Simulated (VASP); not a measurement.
# AcS2 (Fm-3m) in VASP: notebook

The runs below take AcS2 through single point, with PBEsol.

Everything below comes from runs of VASP 6.6.1. Logs are shortened: lines on timing, memory, paths and dates and some standing lists are left out, and cuts for length are marked.

### 1 The cell of the first run

Symmetry: Fm-3m, No. 225, cubic system. Conventional cell: a = 7.548 Å, b = 7.548 Å, c = 7.548 Å, α = 90.00°, β = 90.00°, γ = 90.00°. Within 4.3 Å of Ac (site symmetry m-3m) lie 8 S at 3.27 Å. Within 4.3 Å of S (site symmetry -43m) lie 4 Ac at 3.27 Å and 6 S at 3.77 Å.

### 2 Single point, PBEsol (35.83 Å³/atom)

Contents of INCAR:

```
ALGO     = Normal         # electronic algorithm
EDIFF    = 1E-6           # SCF threshold, eV
ENCUT    = 500            # plane-wave cutoff, eV
GGA      = PS             # functional
GGA_COMPAT= False        
ISIF     = 2              # what is computed and relaxed
ISMEAR   = 0              # smearing method
LASPH    = True           # aspherical terms in the spheres
LCHARG   = False          # write CHGCAR
LMAXMIX  = 6              # l up to which the mixer works
LREAL    = False          # projectors in reciprocal space
LWAVE    = False          # write WAVECAR
NBANDS   = 18             # bands
NELM     = 200            # most SCF steps
PREC     = Accurate       # precision mode
SIGMA    = 0.05           # smearing width, eV
```

Contents of KPOINTS:

```
k-points
0
Gamma
  4 4 4
```

Contents of POSCAR:

```
AcS2
1.0
    0.0000000000      3.7739452726      3.7739452726
    3.7739452726      0.0000000000      3.7739452726
    3.7739452726      3.7739452726      0.0000000000
Ac S
1 2
Direct
    0.0000000000      0.0000000000      0.0000000000
    0.2500000000      0.2500000000      0.2500000000
    0.7500000000      0.7500000000      0.7500000000
```

Potentials or basis: VASP PAW PBE potentials, release 64 (Ac, S).

On the command line:

```console
> cat potpaw_PBE.64/Ac/POTCAR potpaw_PBE.64/S/POTCAR > POTCAR
> mpirun -np 1 vasp_std > vasp.out
```

OUTCAR:

```text
EDIFF = 1E-6
   ENCUT = 500
   GGA = PS
   ISIF = 2
   ISMEAR = 0
   LASPH = True
   LREAL = False
   NELM = 200
   PREC = Accurate

 ion  position               nearest neighbor table
   1  0.000  0.000  0.000-
   2  0.250  0.250  0.250-
   3  0.750  0.750  0.750-

  LATTYP: Found a face centered cubic cell.
 ALAT       =     7.5478905452

  Lattice vectors:

 A1 = (   0.0000000000,   3.7739452726,   3.7739452726)
 A2 = (   3.7739452726,   0.0000000000,   3.7739452726)
 A3 = (   3.7739452726,   3.7739452726,   0.0000000000)

Analysis of symmetry for initial positions (statically):
=====================================================================
 Subroutine PRICEL returns:
 Original cell was already a primitive cell.

 Routine SETGRP: Setting up the symmetry group for a
 face centered cubic supercell.

 Subroutine GETGRP returns: Found 48 space group operations
 (whereof 48 operations were pure point group operations)
 out of a pool of 48 trial point group operations.

The static configuration has the point symmetry O_h .

Analysis of symmetry for dynamics (positions and initial velocities):
=====================================================================
 Subroutine PRICEL returns:
 Original cell was already a primitive cell.

 Routine SETGRP: Setting up the symmetry group for a
 face centered cubic supercell.

 Subroutine GETGRP returns: Found 48 space group operations
 (whereof 48 operations were pure point group operations)
 out of a pool of 48 trial point group operations.

The dynamic configuration has the point symmetry O_h .

 Subroutine INISYM returns: Found 48 space group operations
 (whereof 48 operations are pure point group operations),
 and found     1 'primitive' translations

----------------------------------------------------------------------------------------

                                     Primitive cell

  volume of cell :     107.5021

  direct lattice vectors                    reciprocal lattice vectors
     0.000000000  3.773945273  3.773945273    -0.132487348  0.132487348  0.132487348
     3.773945273  0.000000000  3.773945273     0.132487348 -0.132487348  0.132487348
     3.773945273  3.773945273  0.000000000     0.132487348  0.132487348 -0.132487348

  length of vectors
     5.337164588  5.337164588  5.337164588     0.229474818  0.229474818  0.229474818

  position of ions in fractional coordinates (direct lattice)
     0.000000000  0.000000000  0.000000000
     0.250000000  0.250000000  0.250000000
     0.750000000  0.750000000  0.750000000

  ion indices of the primitive-cell ions
   primitive index   ion index
                 1           1
                 2           2
                 3           3

----------------------------------------------------------------------------------------

 KPOINTS: k-points

Automatic generation of k-mesh.
 Grid dimensions read from file:
 generate k-points for:    4    4    4

 Generating k-lattice:

  Cartesian coordinates                     Fractional coordinates (reciprocal lattice)
    -0.033121837  0.033121837  0.033121837     0.250000000  0.000000000  0.000000000
     0.033121837 -0.033121837  0.033121837     0.000000000  0.250000000  0.000000000
     0.033121837  0.033121837 -0.033121837     0.000000000  0.000000000  0.250000000

  Length of vectors
     0.057368704  0.057368704  0.057368704

  Shift w.r.t. Gamma in fractional coordinates (k-lattice)
     0.000000000  0.000000000  0.000000000

 Subroutine IBZKPT returns following result:
 ===========================================

 Found      8 irreducible k-points:

 Following reciprocal coordinates:
            Coordinates               Weight
  0.000000  0.000000  0.000000      1.000000
  0.250000  0.000000  0.000000      8.000000
  0.500000  0.000000  0.000000      4.000000
  0.250000  0.250000  0.000000      6.000000
  0.500000  0.250000  0.000000     24.000000
 -0.250000  0.250000  0.000000     12.000000
  0.500000  0.500000  0.000000      3.000000
 -0.250000  0.500000  0.250000      6.000000
   k-points           NKPTS =      8   k-points in BZ     NKDIM =      8   number of bands    NBANDS=     18
   number of dos      NEDOS =    301   number of ions     NIONS =      3
   total plane-waves  NPLWV =  64000
   dimension x,y,z NGX =    40 NGY =   40 NGZ =   40
   dimension x,y,z NGXF=    80 NGYF=   80 NGZF=   80
   ions per type =               1   2
   NGX,Y,Z   is equivalent  to a cutoff of  12.46, 12.46, 12.46 a.u.
   NGXF,Y,Z  is equivalent  to a cutoff of  24.92, 24.92, 24.92 a.u.
 SYSTEM =  unknown system
   PREC   = accura    normal or accurate (medium, high low for compatibility)
   ISTART =      0    job   : 0-new  1-cont  2-samecut
   ICHARG =      2    charge: 1-file 2-atom 10-const
   ISPIN  =      1    spin polarized calculation?
   LNONCOLLINEAR =      F non collinear calculations
   LSORBIT =      F    spin-orbit coupling
   LASPH  =      T    aspherical Exc in radial PAW
   ENCUT  =  500.0 eV  36.75 Ry    6.06 a.u.   9.73  9.73  9.73*2*pi/ulx,y,z
   NELM   =    200;   NELMIN=  2; NELMDL= -5     # of ELM steps
   EDIFF  = 0.1E-05   stopping-criterion for ELM
   LREAL  =      F    real-space projection
   EDIFFG = 0.1E-04   stopping-criterion for IOM
   NSW    =      0    number of steps for IOM
   IBRION =     -1    ionic relax: 0-MD 1-quasi-New 2-CG
   NFREE  =      0    steps in history (QN), initial steepest desc. (CG)
   ISIF   =      2    stress and relaxation
   ISYM   =      2    0-nonsym 1-usesym 2-fastsym
   POTIM  = 0.5000    time-step for ionic-motion
   TEBEG  =    0.0;   TEEND  =   0.0 temperature during run
   PSTRESS=    0.0 pullay stress
   NELECT =      23.0000    total number of electrons
   NUPDOWN=      -1.0000    fix difference up-down
   EMIN   =  10.00;   EMAX   =-10.00  energy-range for DOS
[... 5 lines left out ...]
     AMIX     =   0.40;   BMIX     =  1.00
     AMIX_MAG =   1.60;   BMIX_MAG =  1.00
  volume/ion in A,a.u.               =      35.83       241.82
  Fermi-wavevector in a.u.,A,eV,Ry     =   0.979141  1.850308 13.044135  0.958717
  Thomas-Fermi vector in A             =   2.109971
   LORBIT       =      0    0 simple, 1 ext, 2 COOP (PROOUT), +10 PAW based schemes
   GGA     = PS    functional components
   LHFCALC =     F    Hartree Fock is set to
   AEXX    =    0.0000 exact exchange contribution
   IVDW    =     0    specifies the selected vdW correction
   LEPSILON=     F    determine dielectric tensor
   LRPA    =     F    only Hartree local field effects (RPA)
 non-spin polarized calculation
 Gauss-broadening in eV      SIGMA  =   0.05
  energy-cutoff  :      500.00
  volume of cell :      107.50
 maximum number of plane-waves:      2764
 NGX is ok and might be reduce to    40
   NGX = 19   NGY = 19   NGZ = 19

 number of electron      23.0000004 magnetization

 Free energy of the ion-electron system (eV)
  ---------------------------------------------------
  ext. energy  EPLUGINS =         0.00000000
  ---------------------------------------------------
  free energy    TOTEN  =       -17.09126442 eV

  energy without entropy =      -17.08467253  energy(sigma->0) =      -17.08796847

 E-fermi :   1.8661     XC(G=0):  -8.3910

 val. band max:        1.7078971299   @ k =  -0.2500   0.5000   0.2500
 cond. band min:       1.8930064597   @ k =   0.0000   0.0000   0.0000
 fundamental gap:      0.1851093298
 Fermi energy:         1.8661047648

 k-point     1 :       0.0000    0.0000    0.0000
  band No.  band energies     occupation
      1     -32.4984      2.00000
      2     -12.0777      2.00000
      3     -12.0777      2.00000
      4     -12.0777      2.00000
      5      -9.1450      2.00000
      6      -8.2377      2.00000
[... 10 lines left out ...]
     17       8.2750      0.00000
     18       8.2889      0.00000

 k-point     2 :       0.2500    0.0000    0.0000
  band No.  band energies     occupation
      1     -32.4975      2.00000
      2     -12.2118      2.00000
      3     -12.0874      2.00000
      4     -12.0874      2.00000
      5      -8.8621      2.00000
      6      -8.3459      2.00000
[... 10 lines left out ...]
     17       7.8460      0.00000
     18       7.8460      0.00000

 k-point     3 :       0.5000    0.0000    0.0000
  band No.  band energies     occupation
      1     -32.4966      2.00000
      2     -12.3274      2.00000
      3     -12.0970      2.00000
      4     -12.0970      2.00000
      5      -8.7329      2.00000
      6      -8.2906      2.00000
[... 10 lines left out ...]
     17       7.9288      0.00000
     18       7.9291      0.00000

 k-point     4 :       0.2500    0.2500    0.0000
  band No.  band energies     occupation
      1     -32.4972      2.00000
      2     -12.2350      2.00000
      3     -12.1009      2.00000
      4     -12.1009      2.00000
      5      -8.7310      2.00000
      6      -8.4141      2.00000
[... 10 lines left out ...]
     17       7.4369      0.00000
     18       7.9404      0.00000

 k-point     5 :       0.5000    0.2500    0.0000
  band No.  band energies     occupation
      1     -32.4963      2.00000
      2     -12.3016      2.00000
      3     -12.1640      2.00000
      4     -12.1105      2.00000
      5      -8.5523      2.00000
      6      -8.3926      2.00000
[... 10 lines left out ...]
     17       7.6247      0.00000
     18       7.9366      0.00000

 k-point     6 :      -0.2500    0.2500    0.0000
  band No.  band energies     occupation
      1     -32.4966      2.00000
      2     -12.2576      2.00000
      3     -12.1771      2.00000
      4     -12.0971      2.00000
      5      -8.5894      2.00000
      6      -8.4232      2.00000
[... 10 lines left out ...]
     17       7.7169      0.00000
     18       7.9116      0.00000

 k-point     7 :       0.5000    0.5000    0.0000
  band No.  band energies     occupation
      1     -32.4960      2.00000
      2     -12.3671      2.00000
      3     -12.1239      2.00000
      4     -12.1239      2.00000
      5      -8.5745      2.00000
      6      -8.3051      2.00000
[... 10 lines left out ...]
     17       7.5469      0.00000
     18       7.6155      0.00000

 k-point     8 :      -0.2500    0.5000    0.2500
  band No.  band energies     occupation
      1     -32.4960      2.00000
      2     -12.2505      2.00000
      3     -12.2505      2.00000
      4     -12.1244      2.00000
      5      -8.4337      2.00000
      6      -8.4337      2.00000
[... 10 lines left out ...]
     17       7.8035      0.00000
     18       7.8375      0.00000

------------------------ aborting loop because EDIFF is reached ----------------------------------------

  FORCE on cell =-STRESS in cart. coord.  units (eV):
  Direction    XX          YY          ZZ          XY          YZ          ZX
  --------------------------------------------------------------------------------------
  -------------------------------------------------------------------------------------
  Total       -6.2133654     -6.2133654     -6.2133654      0.0000000      0.0000000     -0.0000000
  in kB      -92.6020684    -92.6020684    -92.6020684      0.0000000      0.0000000     -0.0000000
  external PRESSURE =     -92.6020684 kB  Pullay stress =       0.0000000 kB

 VOLUME and BASIS-vectors are now :
 -----------------------------------------------------------------------------
  energy-cutoff  :      500.00
  volume of cell :      107.50
      direct lattice vectors                 reciprocal lattice vectors
     0.000000000  3.773945273  3.773945273    -0.132487348  0.132487348  0.132487348
     3.773945273  0.000000000  3.773945273     0.132487348 -0.132487348  0.132487348
     3.773945273  3.773945273  0.000000000     0.132487348  0.132487348 -0.132487348

 POSITION                                       TOTAL-FORCE (eV/Angst)
 -----------------------------------------------------------------------------------
      0.00000      0.00000      0.00000         0.000000     -0.000000     -0.000000
      1.88697      1.88697      1.88697        -0.000000     -0.000000     -0.000000
      5.66092      5.66092      5.66092         0.000000      0.000000      0.000000
 -----------------------------------------------------------------------------------
    total drift:                               -0.000000     -0.000000      0.000000

  FREE ENERGIE OF THE ION-ELECTRON SYSTEM (eV)
  ---------------------------------------------------
  free  energy   TOTEN  =       -17.0912644206 eV

  energy  without entropy=      -17.0846725254  energy(sigma->0) =      -17.08796847
```

Wall time 43 s (1 thread of Intel Xeon 8259CL, shared host); peak memory 0.24 GiB.

Results:

```
Free energy            : -17.0913 eV
Pressure               : -9.3 GPa
Band gap on the k mesh : zero (an odd number of electrons rules out a gap without spin polarisation)
```

Caveat: the k points lie up to 0.36 Å⁻¹ apart, too coarse for converged energies and pressures of a metal; the PAW data sets were made with another functional, which shifts forces and pressure a little; spin-orbit coupling is left out, which moves the levels of the heavy elements; an odd number of electrons without spin polarisation forces a metal; a magnetic or distorted state may lie lower.

(Continued in part 2 of 2.)

The gap in the log of VASP goes by the Fermi energy; the results here count the filled bands.